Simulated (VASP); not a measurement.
# MgW in VASP: further runs, part 2 of 2

VASP 6.6.1.

**4. Relaxation of cell and atoms, PBE**

INCAR

```
SYSTEM = MgW
PREC = Accurate
ENCUT = 600
EDIFF = 1E-7
ISMEAR = 0
SIGMA = 0.2
LREAL = .FALSE.
LASPH = .TRUE.
NELM = 120
ALGO = Normal
ISIF = 3
LWAVE = .FALSE.
LCHARG = .FALSE.
GGA = PE
IBRION = 2
NSW = 36
EDIFFG = -0.08
GGA_COMPAT = .FALSE.
NELMIN = 4
```

KPOINTS

```
regular mesh
0
G
  8 8 4
  0 0 0
```

POSCAR

```
MgW
1.0
    2.5360496100      0.0000000000      0.0000000000
    0.0000000000      2.5360496100      0.0000000000
    0.0000000000      0.0000000000      5.1293490600
Mg W
1 1
Direct
    0.5000000000      0.5000000000      0.5000000000
    0.5000000000      0.5000000000      0.0000000000
```

Potentials or basis: VASP PAW PBE potentials, release 64 (Mg, W_sv).

Run with:

```console
$ cat potpaw_PBE.64/Mg/POTCAR potpaw_PBE.64/W_sv/POTCAR > POTCAR
$ mpirun -np 1 vasp_std > vasp.out
```

OUTCAR:

```text
SYSTEM = MgW
   PREC = Accurate
   ENCUT = 600
   EDIFF = 1E-7
   ISMEAR = 0
   LREAL = .FALSE.
   LASPH = .TRUE.
   NELM = 120
   ISIF = 3
   GGA = PE
   IBRION = 2
   NSW = 36
   EDIFFG = -0.08
   NELMIN = 4

 ion  position               nearest neighbor table
   1  0.500  0.500  0.500-   2 2.56   2 2.56
   2  0.500  0.500  0.000-   1 2.56   1 2.56

  LATTYP: Found a simple tetragonal cell.
 ALAT       =     2.5360496100
 C/A-ratio  =     2.0225744164

  Lattice vectors:

 A1 = (   2.5360496100,   0.0000000000,   0.0000000000)
 A2 = (   0.0000000000,   2.5360496100,   0.0000000000)
 A3 = (   0.0000000000,   0.0000000000,   5.1293490600)

Analysis of symmetry for initial positions (statically):
=====================================================================
 Subroutine PRICEL returns:
 Original cell was already a primitive cell.

 Routine SETGRP: Setting up the symmetry group for a
 simple tetragonal supercell.

 Subroutine GETGRP returns: Found 16 space group operations
 (whereof 16 operations were pure point group operations)
 out of a pool of 16 trial point group operations.

The static configuration has the point symmetry D_4h.

Analysis of symmetry for dynamics (positions and initial velocities):
=====================================================================
 Subroutine PRICEL returns:
 Original cell was already a primitive cell.

 Routine SETGRP: Setting up the symmetry group for a
 simple tetragonal supercell.

 Subroutine GETGRP returns: Found 16 space group operations
 (whereof 16 operations were pure point group operations)
 out of a pool of 16 trial point group operations.

The dynamic configuration has the point symmetry D_4h.

 Subroutine INISYM returns: Found 16 space group operations
 (whereof 16 operations are pure point group operations),
 and found     1 'primitive' translations

----------------------------------------------------------------------------------------

                                     Primitive cell

  volume of cell :      32.9897

  direct lattice vectors                    reciprocal lattice vectors
     2.536049610  0.000000000  0.000000000     0.394314053  0.000000000  0.000000000
     0.000000000  2.536049610  0.000000000     0.000000000  0.394314053  0.000000000
     0.000000000  0.000000000  5.129349060     0.000000000  0.000000000  0.194956512

  length of vectors
     2.536049610  2.536049610  5.129349060     0.394314053  0.394314053  0.194956512

  position of ions in fractional coordinates (direct lattice)
     0.500000000  0.500000000  0.500000000
     0.500000000  0.500000000  0.000000000

  ion indices of the primitive-cell ions
   primitive index   ion index
                 1           1
                 2           2

----------------------------------------------------------------------------------------

 KPOINTS: regular mesh

Automatic generation of k-mesh.
 Grid dimensions read from file:
 generate k-points for:    8    8    4

 Generating k-lattice:

  Cartesian coordinates                     Fractional coordinates (reciprocal lattice)
     0.049289257  0.000000000  0.000000000     0.125000000  0.000000000  0.000000000
[... 43 lines left out ...]
   total plane-waves  NPLWV =  16800
   dimension x,y,z NGX =    20 NGY =   20 NGZ =   42
   dimension x,y,z NGXF=    40 NGYF=   40 NGZF=   84
   ions per type =               1   1
   NGX,Y,Z   is equivalent  to a cutoff of  13.11, 13.11, 13.61 a.u.
   NGXF,Y,Z  is equivalent  to a cutoff of  26.22, 26.22, 27.23 a.u.
 SYSTEM =  MgW
   PREC   = accura    normal or accurate (medium, high low for compatibility)
   ISTART =      0    job   : 0-new  1-cont  2-samecut
   ICHARG =      2    charge: 1-file 2-atom 10-const
   ISPIN  =      1    spin polarized calculation?
   LNONCOLLINEAR =      F non collinear calculations
   LSORBIT =      F    spin-orbit coupling
   LASPH  =      T    aspherical Exc in radial PAW
   ENCUT  =  600.0 eV  44.10 Ry    6.64 a.u.   5.07  5.07 10.24*2*pi/ulx,y,z
   NELM   =    120;   NELMIN=  4; NELMDL= -5     # of ELM steps
   EDIFF  = 0.1E-06   stopping-criterion for ELM
   LREAL  =      F    real-space projection
   EDIFFG = -.8E-01   stopping-criterion for IOM
   NSW    =     36    number of steps for IOM
   IBRION =      2    ionic relax: 0-MD 1-quasi-New 2-CG
   NFREE  =      1    steps in history (QN), initial steepest desc. (CG)
   ISIF   =      3    stress and relaxation
   ISYM   =      2    0-nonsym 1-usesym 2-fastsym
   POTIM  = 0.5000    time-step for ionic-motion
   TEBEG  =    0.0;   TEEND  =   0.0 temperature during run
   PSTRESS=    0.0 pullay stress
   NELECT =      16.0000    total number of electrons
   NUPDOWN=      -1.0000    fix difference up-down
   EMIN   =  10.00;   EMAX   =-10.00  energy-range for DOS
   EFERMI =   0.00;   METHOD = LEGACY
   ISMEAR =     0;   SIGMA  =   0.20  broadening in eV -4-tet -1-fermi 0-gaus
   EFERMI_NEDOS =   21; number of points for ismear=-14 and -15
   IALGO  =     38    algorithm
   IMIX   =      4    mixing-type and parameters
     AMIX     =   0.40;   BMIX     =  1.00
     AMIX_MAG =   1.60;   BMIX_MAG =  1.00
  volume/ion in A,a.u.               =      16.49       111.31
  Fermi-wavevector in a.u.,A,eV,Ry     =   1.286241  2.430642 22.509684  1.654415
  Thomas-Fermi vector in A             =   2.418327
   LORBIT       =      0    0 simple, 1 ext, 2 COOP (PROOUT), +10 PAW based schemes
   GGA     = PE    functional components
   LHFCALC =     F    Hartree Fock is set to
   AEXX    =    0.0000 exact exchange contribution
   IVDW    =     0    specifies the selected vdW correction
   LEPSILON=     F    determine dielectric tensor
   LRPA    =     F    only Hartree local field effects (RPA)
 conjugate gradient relaxation of ions
 non-spin polarized calculation
 Gauss-broadening in eV      SIGMA  =   0.20
  energy-cutoff  :      600.00
  volume of cell :       32.99
 maximum number of plane-waves:      1114
   NGX = 11   NGY = 11   NGZ = 21

--------------------------------------- Ionic step        1  -------------------------------------------

 number of electron      15.9999998 magnetization

 Free energy of the ion-electron system (eV)
  ---------------------------------------------------
  ext. energy  EPLUGINS =         0.00000000
  ---------------------------------------------------
  free energy    TOTEN  =       -11.54036553 eV

  energy without entropy =      -11.51345659  energy(sigma->0) =      -11.52691106

------------------------ aborting loop because EDIFF is reached ----------------------------------------

  FORCE on cell =-STRESS in cart. coord.  units (eV):
  Direction    XX          YY          ZZ          XY          YZ          ZX
  --------------------------------------------------------------------------------------
  -------------------------------------------------------------------------------------
  Total        6.0449084      6.0449084      4.0486711      0.0000000     -0.0000000      0.0000000
  in kB      293.5773612    293.5773612    196.6279887      0.0000000     -0.0000000      0.0000000
  external PRESSURE =     261.2609037 kB  Pullay stress =       0.0000000 kB
[... 23 lines left out ...]
--------------------------------------- Ionic step        2  -------------------------------------------

 number of electron      16.0000006 magnetization

 E-fermi :   4.0321     XC(G=0):  -9.8446

 val. band max:        3.9836190011   @ k =   0.3750   0.0000   0.2500
 cond. band min:       4.0595932449   @ k =   0.3750   0.2500   0.0000
 fundamental gap:      0.0759742438
 Fermi energy:         4.0320814398

 k-point     1 :       0.0000    0.0000    0.0000
  band No.  band energies     occupation
      1     -69.9999      2.00000
      2     -34.1589      2.00000
      3     -33.8606      2.00000
      4     -33.8606      2.00000
      5      -2.6262      2.00000
      6       0.5295      2.00000
      7       1.6596      2.00000
      8       3.0422      2.00000
      9       5.4215      0.00000
     10       6.0479      0.00000
     11       6.0479      0.00000
     12       7.5700      0.00000
[... 524 lines left out ...]
--------------------------------------- Ionic step        7  -------------------------------------------

 number of electron      15.9999999 magnetization

 Free energy of the ion-electron system (eV)
  ---------------------------------------------------
  ext. energy  EPLUGINS =         0.00000000
  ---------------------------------------------------
  free energy    TOTEN  =       -11.98510054 eV

  energy without entropy =      -11.95438074  energy(sigma->0) =      -11.96974064

 E-fermi :   5.7602     XC(G=0): -10.6625

 val. band max:        5.7458208969   @ k =   0.3750   0.2500   0.0000
 cond. band min:       5.8219038039   @ k =   0.5000   0.2500   0.0000
 fundamental gap:      0.0760829069
 Fermi energy:         5.7602365278

 k-point     1 :       0.0000    0.0000    0.0000
  band No.  band energies     occupation
      1     -68.0837      2.00000
      2     -32.3299      2.00000
      3     -31.7617      2.00000
      4     -31.7617      2.00000
      5      -1.9164      2.00000
      6       1.4030      2.00000
      7       2.4835      2.00000
      8       4.2442      2.00000
      9       7.1464      0.00000
     10       8.4065      0.00000
     11       8.4065      0.00000
     12      10.5149      0.00000
[... 374 lines left out ...]
  FREE ENERGIE OF THE ION-ELECTRON SYSTEM (eV)
  ---------------------------------------------------
  free  energy   TOTEN  =       -11.9851005414 eV

  energy  without entropy=      -11.9543807364  energy(sigma->0) =      -11.96974064

 reached required accuracy - stopping structural energy minimisation
```

OSZICAR:

```text
N       E                     dE             d eps       ncg     rms          rms(c)
DAV:   1     0.120334048131E+03    0.12033E+03   -0.10759E+04  1088   0.151E+03
DAV:   2    -0.901984831183E+01   -0.12935E+03   -0.12407E+03  1240   0.353E+02
DAV:   3    -0.119191540285E+02   -0.28993E+01   -0.28165E+01  1280   0.529E+01
[... 70 lines left out ...]
DAV:   4    -0.119850992054E+02    0.14748E-03   -0.25084E-04  1156   0.151E-01    0.226E-02
DAV:   5    -0.119851005624E+02   -0.13570E-05   -0.21245E-05  1104   0.491E-02    0.170E-02
DAV:   6    -0.119851006869E+02   -0.12455E-06   -0.36801E-07  1128   0.724E-03    0.135E-02
DAV:   7    -0.119851005323E+02    0.15457E-06   -0.16874E-06  1168   0.131E-02    0.827E-04
DAV:   8    -0.119851005414E+02   -0.90145E-08   -0.27334E-08   540   0.173E-03
   7 F= -.11985101E+02 E0= -.11969741E+02  d E =-.259754E-02
```

CONTCAR:

```text
MgW
   1.00000000000000
     2.6945286002114099    0.0000000000000000    0.0000000000000000
    -0.0000000000000000    2.6945286002114099    0.0000000000000000
     0.0000000000000000    0.0000000000000000    5.3929138455567918
  Mg              W
     1     1
Direct
     0.5000000000000000    0.5000000000000000    0.5000000000000000
     0.5000000000000000    0.5000000000000000    0.0000000000000000

  0.00000000E+00  0.00000000E+00  0.00000000E+00
  0.00000000E+00  0.00000000E+00  0.00000000E+00
```

It took 92 s on 1 thread of Intel Xeon 8481C, shared host; peak memory 0.17 GiB.

Results:

- Free energy: -11.9851 eV
- Relaxed volume: 19.58 Å³/atom
- Relaxed cell: a = 2.695 Å, b = 2.695 Å, c = 5.393 Å, α = 90.00°, β = 90.00°, γ = 90.00°
- Space group after relaxing (to 0.1 Å): P4/mmm (No. 123)
- Energy gained by relaxing: 222.4 meV/atom
- Ionic steps: 7
- Pressure after relaxing: 0.2 GPa
- Band gap on the k mesh: zero (bands 8 and 9 overlap by 0.91 eV)

Stress tensor (GPa, compression positive):
```
0.25 0.00 0.00
0.00 0.25 0.00
0.00 0.00 0.14
```

Step by step:
```
step  energy change (eV)  largest force (eV/Å)  pressure (GPa)  volume (Å³)
   1              0.0000                0.0000           26.13        32.99
   2              0.0008                0.0000          -13.60        47.54
   3             -0.4417                0.0000           -0.38        39.35
   4             -0.4422                0.0000            0.13        39.15
   5             -0.4421                0.0000            0.48        39.02
   6             -0.4437                0.0000            0.07        39.24
   7             -0.4447                0.0000            0.21        39.16
```

Final structure:
```cif
data_structure
_symmetry_space_group_name_H-M 'P 1'
_symmetry_Int_Tables_number 1
_cell_length_a 2.6945
_cell_length_b 2.6945
_cell_length_c 5.3929
_cell_angle_alpha 90.000
_cell_angle_beta 90.000
_cell_angle_gamma 90.000
_cell_volume 39.16
loop_
_atom_site_label
_atom_site_type_symbol
_atom_site_fract_x
_atom_site_fract_y
_atom_site_fract_z
_atom_site_occupancy
Mg1 Mg 0.50000 0.50000 0.50000 1
W1 W 0.50000 0.50000 0.00000 1
```

Levels at points of the mesh, in eV from the Fermi level:
| k point | band 5 | band 6 | band 7 | band 8 | band 9 | band 10 | band 11 | band 12 |
| --- | --- | --- | --- | --- | --- | --- | --- | --- |
| (0.00, 0.00, 0.00) | -7.68 | -4.36 | -3.28 | -1.52 | 1.39 | 2.65 | 2.65 | 4.75 |
| (0.50, 0.00, 0.00) | -3.71 | -2.93 | -2.06 | -1.77 | 1.51 | 3.16 | 3.24 | 3.54 |
| (0.50, 0.50, 0.00) | -4.10 | -1.40 | -1.40 | -0.02 | 2.76 | 2.76 | 4.37 | 7.09 |
| (0.00, 0.00, 0.50) | -6.58 | -5.84 | -3.27 | -2.61 | 2.63 | 2.63 | 4.76 | 5.05 |
| (0.50, 0.00, 0.50) | -3.66 | -3.35 | -1.07 | -0.50 | 0.51 | 1.47 | 1.51 | 3.24 |
| (0.50, 0.50, 0.50) | -4.06 | -1.64 | -1.64 | 0.45 | 3.64 | 5.04 | 5.04 | 5.41 |

Caveat: the volume moved by over 15 % at a fixed basis, so the end points are rough; spin-orbit coupling is left out, which moves the levels of the heavy elements.

**5. Single point, PBE**

INCAR

```
SYSTEM = MgW
ALGO = Normal
EDIFF = 1E-6
ENCUT = 600
GGA = PE
GGA_COMPAT = .FALSE.
ISIF = 2
ISMEAR = 0
LASPH = .TRUE.
LCHARG = .TRUE.
LELF = .TRUE.
LREAL = .FALSE.
LVHAR = .TRUE.
LWAVE = .FALSE.
NBANDS = 15
NELM = 120
PREC = Accurate
SIGMA = 0.2
```

KPOINTS

```
k-points
0
G
  8 8 4
  0 0 0
```

POSCAR

```
MgW
1.0
    2.6943528931      0.0000000000      0.0000000000
    0.0000000000      2.6943528931      0.0000000000
    0.0000000000      0.0000000000      5.3961926178
Mg W
1 1
Direct
    0.5000000000      0.5000000000      0.5000000000
    0.5000000000      0.5000000000      0.0000000000
```

Run with:

```console
$ cat potpaw_PBE.64/Mg/POTCAR potpaw_PBE.64/W_sv/POTCAR > POTCAR
$ mpirun -np 1 vasp_std > vasp.out
```

Wall time 20 s (1 thread of Intel Xeon (Emerald Rapids), shared host); peak memory 0.19 GiB.

It converged, with:

- Free energy: -11.9862 eV
- Pressure: 0.2 GPa
- Band gap on the k mesh: zero (bands 8 and 9 overlap by 0.92 eV)

Stress tensor (GPa, compression positive):
```
 0.28  0.00  0.00
 0.00  0.28  0.00
 0.00  0.00 -0.03
```

Levels at points of the mesh, in eV from the Fermi level:
| k point | band 6 | band 7 | band 8 | band 9 | band 10 | band 11 |
| --- | --- | --- | --- | --- | --- | --- |
| (0.00, 0.00, 0.00) | -4.36 | -3.28 | -1.52 | 1.38 | 2.65 | 2.65 |
| (0.50, 0.00, 0.00) | -2.93 | -2.06 | -1.77 | 1.51 | 3.15 | 3.24 |
| (0.50, 0.50, 0.00) | -1.40 | -1.40 | -0.02 | 2.76 | 2.76 | 4.37 |
| (0.00, 0.00, 0.50) | -5.84 | -3.27 | -2.61 | 2.64 | 2.64 | 4.76 |
| (0.50, 0.00, 0.50) | -3.35 | -1.07 | -0.50 | 0.51 | 1.46 | 1.51 |
| (0.50, 0.50, 0.50) | -1.63 | -1.63 | 0.45 | 3.64 | 5.03 | 5.03 |

Caveat: spin-orbit coupling is left out, which moves the levels of the heavy elements.

**6. Summary**

```csv
task,cell,k mesh,gap on the mesh (eV),pressure (GPa),relaxed volume (Å³/atom)
single point,"a = 5.027, b = 5.030, c = 2.722 Å, 4 atoms, atomic positions A",4 × 4 × 5,none,-0.1,-
relaxation of cell and atoms,"relaxed from a = 4.082, b = 4.082, c = 2.377 Å, 2 atoms, atomic positions B",5 × 5 × 8,none,0.0,19.55
relaxation of cell and atoms,"relaxed from a = 2.536, b = 2.536, c = 5.129 Å, 2 atoms, atomic positions C",8 × 8 × 4,none,0.2,19.58
single point,"a = 2.694, b = 2.694, c = 5.396 Å, 2 atoms, atomic positions C",8 × 8 × 4,none,0.2,-
```

Alike in all rows: level PBE; potentials or basis VASP PAW PBE potentials, release 64 (Mg, W_sv); no spin polarisation; cutoff (eV) 600; smearing gaussian 0.2 eV.

Caveats: some runs use coarse meshes; spin-orbit coupling is left out, which moves the levels of the heavy elements; the volume moved by over 15 % at a fixed basis, so the end points are rough (at least some runs).

Total energies depend on the potentials used, so only differences within one code and one set of settings carry meaning.

The gap in the log of VASP goes by the Fermi energy; the results here count the filled bands.